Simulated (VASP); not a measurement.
# InSb in VASP: single point with PBE+D3(BJ)

Aim: the single point of InSb with PBE+D3(BJ).

Everything below comes from runs of VASP 6.6.1. Logs are shortened: lines on timing, memory, paths and dates and some standing lists are left out, and cuts for length are marked.

## Step 1: The cell of the first run

The cell holds a slab with vacuum, 4 atoms: a = 4.645 Å, b = 4.645 Å, c = 19.049 Å, α = 90.00°, β = 90.00°, γ = 120.00°.

## Step 2: Single point, PBE+D3(BJ) (layers slid over each other)

The input, INCAR:

```
SYSTEM = InSb
ALGO = Normal
DIPOL = 0.5 0.5 0.387
EDIFF = 1E-6
ENCUT = 400
GGA = PE
GGA_COMPAT = .FALSE.
IDIPOL = 3
ISIF = 2
ISMEAR = 0
IVDW = 12
LASPH = .TRUE.
LCHARG = .FALSE.
LDIPOL = .TRUE.
LREAL = .FALSE.
LWAVE = .FALSE.
NBANDS = 26
NELM = 120
NELMDL = -8
PREC = Accurate
SIGMA = 0.05
```

The input, KPOINTS:

```
k-points
0
G
  6 6 1
  0 0 0
```

The input, POSCAR:

```
InSb
1.0
    4.6453220799      0.0000000000      0.0000000000
   -2.3226610400      4.0229669299      0.0000000000
    0.0000000000      0.0000000000     19.0491156800
In Sb
2 2
Direct
    0.3333333333      0.6666666667      0.2768925303
    0.3333333333      1.6666666667      0.5380362980
    0.6666666667      0.3333333333      0.2362314385
    0.6666666667      1.3333333333      0.4973752062
```

Potentials or basis: VASP PAW PBE potentials, release 64 (In_d, Sb).

On the command line:

```console
cat potpaw_PBE.64/In_d/POTCAR potpaw_PBE.64/Sb/POTCAR > POTCAR
mpirun -np 1 vasp_std > vasp.out
```

OUTCAR:

```text
SYSTEM = InSb
   EDIFF = 1E-6
   ENCUT = 400
   GGA = PE
   ISIF = 2
   ISMEAR = 0
   IVDW = 12
   LASPH = .TRUE.
   LREAL = .FALSE.
   NELM = 120
   NELMDL = -8
   PREC = Accurate
 IVDW          = 12

 ion  position               nearest neighbor table
   1  0.333  0.667  0.277-   3 2.79   3 2.79   3 2.79
   2  0.333  0.667  0.538-   4 2.79   4 2.79   4 2.79
   3  0.667  0.333  0.236-   1 2.79   1 2.79   1 2.79
   4  0.667  0.333  0.497-   2 2.79   2 2.79   2 2.79

  LATTYP: Found a hexagonal cell.
 ALAT       =     4.6453220799
 C/A-ratio  =     4.1007093485

  Lattice vectors:

 A1 = (   4.6453220799,   0.0000000000,   0.0000000000)
 A2 = (  -2.3226610400,   4.0229669299,   0.0000000000)
 A3 = (   0.0000000000,   0.0000000000,  19.0491156800)

Analysis of symmetry for initial positions (statically):
=====================================================================
 Subroutine PRICEL returns:
 Original cell was already a primitive cell.

 Routine SETGRP: Setting up the symmetry group for a
 hexagonal supercell.

 Subroutine GETGRP returns: Found  6 space group operations
 (whereof  6 operations were pure point group operations)
 out of a pool of 24 trial point group operations.

The static configuration has the point symmetry C_3v.

Analysis of symmetry for dynamics (positions and initial velocities):
=====================================================================
 Subroutine PRICEL returns:
 Original cell was already a primitive cell.

 Routine SETGRP: Setting up the symmetry group for a
 hexagonal supercell.

 Subroutine GETGRP returns: Found  6 space group operations
 (whereof  6 operations were pure point group operations)
 out of a pool of 24 trial point group operations.

The dynamic configuration has the point symmetry C_3v.

 Subroutine INISYM returns: Found  6 space group operations
 (whereof  6 operations are pure point group operations),
 and found     1 'primitive' translations

----------------------------------------------------------------------------------------

                                     Primitive cell

  volume of cell :     355.9894

  direct lattice vectors                    reciprocal lattice vectors
     4.645322080  0.000000000  0.000000000     0.215270326  0.124286381  0.000000000
    -2.322661040  4.022966930  0.000000000     0.000000000  0.248572762  0.000000000
     0.000000000  0.000000000 19.049115680     0.000000000  0.000000000  0.052495875

  length of vectors
     4.645322080  4.645322080 19.049115680     0.248572762  0.248572762  0.052495875

  position of ions in fractional coordinates (direct lattice)
     0.333333333  0.666666667  0.276892530
     0.333333333  0.666666667  0.538036298
     0.666666667  0.333333333  0.236231438
     0.666666667  0.333333333  0.497375206

  ion indices of the primitive-cell ions
   primitive index   ion index
                 1           1
                 2           2
                 3           3
                 4           4

----------------------------------------------------------------------------------------

 KPOINTS: k-points

Automatic generation of k-mesh.
 Grid dimensions read from file:
 generate k-points for:    6    6    1

 Generating k-lattice:

  Cartesian coordinates                     Fractional coordinates (reciprocal lattice)
     0.035878388  0.020714397  0.000000000     0.166666667  0.000000000  0.000000000
     0.000000000  0.041428794  0.000000000     0.000000000  0.166666667  0.000000000
     0.000000000  0.000000000  0.052495875     0.000000000  0.000000000  1.000000000

  Length of vectors
     0.041428794  0.041428794  0.052495875

  Shift w.r.t. Gamma in fractional coordinates (k-lattice)
     0.000000000  0.000000000  0.000000000

 Subroutine IBZKPT returns following result:
 ===========================================

 Found      7 irreducible k-points:

 Following reciprocal coordinates:
            Coordinates               Weight
  0.000000  0.000000  0.000000      1.000000
  0.166667 -0.000000  0.000000      6.000000
  0.333333  0.000000  0.000000      6.000000
  0.500000  0.000000  0.000000      3.000000
  0.166667  0.166667  0.000000      6.000000
  0.333333  0.166667  0.000000     12.000000
  0.333333  0.333333  0.000000      2.000000
   k-points           NKPTS =      7   k-points in BZ     NKDIM =      7   number of bands    NBANDS=     26
   number of dos      NEDOS =    301   number of ions     NIONS =      4
   total plane-waves  NPLWV = 113400
   dimension x,y,z NGX =    30 NGY =   30 NGZ =  126
   dimension x,y,z NGXF=    60 NGYF=   60 NGZF=  252
   ions per type =               2   2
   NGX,Y,Z   is equivalent  to a cutoff of  10.74, 10.74, 11.00 a.u.
   NGXF,Y,Z  is equivalent  to a cutoff of  21.47, 21.47, 21.99 a.u.
 SYSTEM =  InSb
   PREC   = accura    normal or accurate (medium, high low for compatibility)
   ISTART =      0    job   : 0-new  1-cont  2-samecut
   ICHARG =      2    charge: 1-file 2-atom 10-const
   ISPIN  =      1    spin polarized calculation?
   LNONCOLLINEAR =      F non collinear calculations
   LSORBIT =      F    spin-orbit coupling
   LASPH  =      T    aspherical Exc in radial PAW
   ENCUT  =  400.0 eV  29.40 Ry    5.42 a.u.   7.58  7.58 31.06*2*pi/ulx,y,z
   NELM   =    120;   NELMIN=  2; NELMDL= -8     # of ELM steps
   EDIFF  = 0.1E-05   stopping-criterion for ELM
   LREAL  =      F    real-space projection
   EDIFFG = 0.1E-04   stopping-criterion for IOM
   NSW    =      0    number of steps for IOM
   IBRION =     -1    ionic relax: 0-MD 1-quasi-New 2-CG
   NFREE  =      0    steps in history (QN), initial steepest desc. (CG)
   ISIF   =      2    stress and relaxation
   ISYM   =      2    0-nonsym 1-usesym 2-fastsym
   POTIM  = 0.5000    time-step for ionic-motion
   TEBEG  =    0.0;   TEEND  =   0.0 temperature during run
   PSTRESS=    0.0 pullay stress
   NELECT =      36.0000    total number of electrons
   NUPDOWN=      -1.0000    fix difference up-down
   EMIN   =  10.00;   EMAX   =-10.00  energy-range for DOS
   EFERMI =   0.00;   METHOD = LEGACY
   ISMEAR =     0;   SIGMA  =   0.05  broadening in eV -4-tet -1-fermi 0-gaus
   EFERMI_NEDOS =   21; number of points for ismear=-14 and -15
   IALGO  =     38    algorithm
   IMIX   =      4    mixing-type and parameters
     AMIX     =   0.40;   BMIX     =  1.00
     AMIX_MAG =   1.60;   BMIX_MAG =  1.00
  volume/ion in A,a.u.               =      89.00       600.58
  Fermi-wavevector in a.u.,A,eV,Ry     =   0.762717  1.441326  7.915011  0.581737
  Thomas-Fermi vector in A             =   1.862240
   LORBIT       =      0    0 simple, 1 ext, 2 COOP (PROOUT), +10 PAW based schemes
   GGA     = PE    functional components
   LHFCALC =     F    Hartree Fock is set to
   AEXX    =    0.0000 exact exchange contribution
   IVDW    =    12    specifies the selected vdW correction
   LEPSILON=     F    determine dielectric tensor
   LRPA    =     F    only Hartree local field effects (RPA)
 non-spin polarized calculation
 Gauss-broadening in eV      SIGMA  =   0.05
  energy-cutoff  :      400.00
  volume of cell :      355.99
 maximum number of plane-waves:      6493
   NGX = 15   NGY = 15   NGZ = 63

 number of electron      36.0000005 magnetization

 dipolmoment           0.000000      0.000000     -0.126846 electrons x Angstroem

 Free energy of the ion-electron system (eV)
  ---------------------------------------------------
  ext. energy  EPLUGINS =         0.00000000
  ---------------------------------------------------
  free energy    TOTEN  =       -12.36139818 eV

  energy without entropy =      -12.36110299  energy(sigma->0) =      -12.36125058

 E-fermi :  -0.8040     XC(G=0):  -4.2102

 val. band max:       -0.8809741466   @ k =   0.3333   0.3333   0.0000
 cond. band min:      -0.7380798408   @ k =   0.0000   0.0000   0.0000
 fundamental gap:      0.1428943058
 Fermi energy:        -0.8040095226

 k-point     1 :       0.0000    0.0000    0.0000
  band No.  band energies     occupation
      1     -15.6937      2.00000
      2     -15.6298      2.00000
      3     -15.6298      2.00000
      4     -15.5554      2.00000
      5     -15.5554      2.00000
      6     -15.1547      2.00000
[... 18 lines left out ...]
     25       3.1958      0.00000
     26       3.1958      0.00000

 k-point     2 :       0.1667   -0.0000    0.0000
  band No.  band energies     occupation
      1     -15.6890      2.00000
      2     -15.6357      2.00000
      3     -15.6288      2.00000
      4     -15.5581      2.00000
      5     -15.5496      2.00000
      6     -15.1498      2.00000
[... 18 lines left out ...]
     25       3.3713      0.00000
     26       3.4879      0.00000

 k-point     3 :       0.3333    0.0000    0.0000
  band No.  band energies     occupation
      1     -15.6819      2.00000
      2     -15.6456      2.00000
      3     -15.6277      2.00000
      4     -15.5633      2.00000
      5     -15.5371      2.00000
      6     -15.1417      2.00000
[... 18 lines left out ...]
     25       4.5466      0.00000
     26       4.5508      0.00000

 k-point     4 :       0.5000    0.0000    0.0000
  band No.  band energies     occupation
      1     -15.6805      2.00000
      2     -15.6485      2.00000
      3     -15.6275      2.00000
      4     -15.5659      2.00000
      5     -15.5306      2.00000
      6     -15.1394      2.00000
[... 18 lines left out ...]
     25       4.7727      0.00000
     26       4.7986      0.00000

 k-point     5 :       0.1667    0.1667    0.0000
  band No.  band energies     occupation
      1     -15.6824      2.00000
      2     -15.6436      2.00000
      3     -15.6285      2.00000
      4     -15.5613      2.00000
      5     -15.5413      2.00000
      6     -15.1426      2.00000
[... 18 lines left out ...]
     25       3.6827      0.00000
     26       4.1549      0.00000

 k-point     6 :       0.3333    0.1667    0.0000
  band No.  band energies     occupation
      1     -15.6768      2.00000
      2     -15.6497      2.00000
      3     -15.6290      2.00000
      4     -15.5642      2.00000
      5     -15.5332      2.00000
      6     -15.1358      2.00000
[... 18 lines left out ...]
     25       4.4137      0.00000
     26       4.8386      0.00000

 k-point     7 :       0.3333    0.3333    0.0000
  band No.  band energies     occupation
      1     -15.6715      2.00000
      2     -15.6531      2.00000
      3     -15.6304      2.00000
      4     -15.5636      2.00000
      5     -15.5330      2.00000
      6     -15.1296      2.00000
[... 18 lines left out ...]
     25       4.2799      0.00000
     26       4.9727      0.00000

------------------------ aborting loop because EDIFF is reached ----------------------------------------

 vacuum level on the upper side and lower side of the slab       (xc-potential included)        -0.598         0.557

 Edisp (eV)   -0.73488

 E8    (eV) :    -0.3621

  FORCE on cell =-STRESS in cart. coord.  units (eV):
  Direction    XX          YY          ZZ          XY          YZ          ZX
  --------------------------------------------------------------------------------------
  -------------------------------------------------------------------------------------
  Total      -0.15772    -0.15772    -0.30011     0.00000    -0.00000     0.00000
  in kB      -0.70986    -0.70986    -1.35066     0.00000    -0.00000     0.00000
  external pressure =       -0.92 kB  Pullay stress =        0.00 kB

 VOLUME and BASIS-vectors are now :
 -----------------------------------------------------------------------------
  energy-cutoff  :      400.00
  volume of cell :      355.99
      direct lattice vectors                 reciprocal lattice vectors
     4.645322080  0.000000000  0.000000000     0.215270326  0.124286381  0.000000000
    -2.322661040  4.022966930  0.000000000     0.000000000  0.248572762  0.000000000
     0.000000000  0.000000000 19.049115680     0.000000000  0.000000000  0.052495875

 POSITION                                       TOTAL-FORCE (eV/Angst)
 -----------------------------------------------------------------------------------
     -0.00000      2.68198      5.27456        -0.000000     -0.000000      0.078664
     -0.00000      2.68198     10.24912        -0.000000     -0.000000      0.035336
      2.32266      1.34099      4.50000         0.000000      0.000000     -0.011025
      2.32266      1.34099      9.47456        -0.000000     -0.000000     -0.102974
 -----------------------------------------------------------------------------------
    total drift:                                0.000001     -0.000000      0.002644

  FREE ENERGIE OF THE ION-ELECTRON SYSTEM (eV)
  ---------------------------------------------------
  free  energy   TOTEN  =       -13.0962827682 eV

  energy  without entropy=      -13.0959875793  energy(sigma->0) =      -13.09613517

 vacuum level on the upper side and lower side of the slab         2.977         4.206
```

Run time: 1.8 min. Hardware: 1 thread of Intel Xeon (Emerald Rapids), shared host; peak memory 0.34 GiB.

What came out:

| Quantity | Value |
| --- | --- |
| Free energy | -13.0963 eV |
| Largest force | 0.103 eV/Å |
| Band gap on the k mesh | 0.14 eV (least direct gap 0.18 eV) |
| Dispersion energy per atom | -0.184 eV |

Forces in eV/Å, atoms in the order of the input:
```
In   0.000  0.000  0.079
In   0.000  0.000  0.035
Sb   0.000  0.000 -0.011
Sb   0.000  0.000 -0.103
```

Caveat: the cell differs from its parent crystal (layers slid over each other); semilocal functionals underestimate gaps, and a narrow one can read as zero; spin-orbit coupling is left out, which moves the levels of the heavy elements.
